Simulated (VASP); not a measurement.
Wanted: the native input for a VASP 6.6.1 run.

| Property | Result |
| --- | --- |
| Task | electric field gradients |
| Functional | PBE |
| Potentials or basis | VASP PAW PBE potentials, release 64 (Mn_pv, O) |
| Cutoff | 520 eV |
| k mesh | 13 × 13 × 13 |
| Occupations | fermi-dirac, width 0.05 eV |
| Spin | collinear spin, ferromagnetic start |
| Starting moments | [4.0, 0.0] μB |
| Dipole correction | no |
| Further INCAR settings | ALGO = Normal; EDIFF = 1e-08; NBANDS = 20 |

The structure of MnO (rocksalt type) lies in POSCAR:

```
MnO
1.0
    0.0000000000      2.1978370907      2.2641007882
    2.1978370907      0.0000000000      2.2641007882
    2.1978370907      2.1978370907      0.0000000000
Mn O
1 1
Direct
    0.0000000000      0.0000000000      0.0000000000
    0.5000000000      0.5000000000      0.5000000000
```

This cell differs from its parent crystal: z stretched by +2 % at fixed volume.

The input as run:

INCAR

```
ALGO = Normal
EDIFF = 1E-8
ENCUT = 520
GGA = PE
ISIF = 2
ISMEAR = -1
ISPIN = 2
LASPH = True
LCHARG = False
LEFG = True
LMAXMIX = 4
LORBIT = 11
LREAL = False
LWAVE = False
MAGMOM = 4 0
NBANDS = 20
NELM = 150
PREC = Accurate
SIGMA = 0.05
```

KPOINTS

```
k-points
0
Gamma
  13 13 13
```

Potentials or basis: VASP PAW PBE potentials, release 64 (Mn_pv, O).

Launch:

```console
$ cat potpaw_PBE.64/Mn_pv/POTCAR potpaw_PBE.64/O/POTCAR > POTCAR
$ mpirun -np 1 vasp_std > vasp.out
```

Results of the run:

- Pressure: 0.3 GPa
- Net moment: 4.74 μB per cell
- Site moments: Mn +4.31; O +0.20 μB
- Largest electric field gradient by atom: Mn +7.0; O -6.2 V/Å²
- Valence electrons inside the program's atomic spheres: Mn 11.36; O 4.98

Caveat: without QUAD_EFG the Cq values of the log hold for a quadrupole moment of 1 mb, not for the nuclei; a cell with one magnetic atom can't hold antiferromagnetic order, which such compounds often take.

Wall time 89 s on 1 thread of Intel(R) Xeon(R) Platinum 8488C (Sapphire Rapids), on a shared host, peak memory 0.25 GiB.
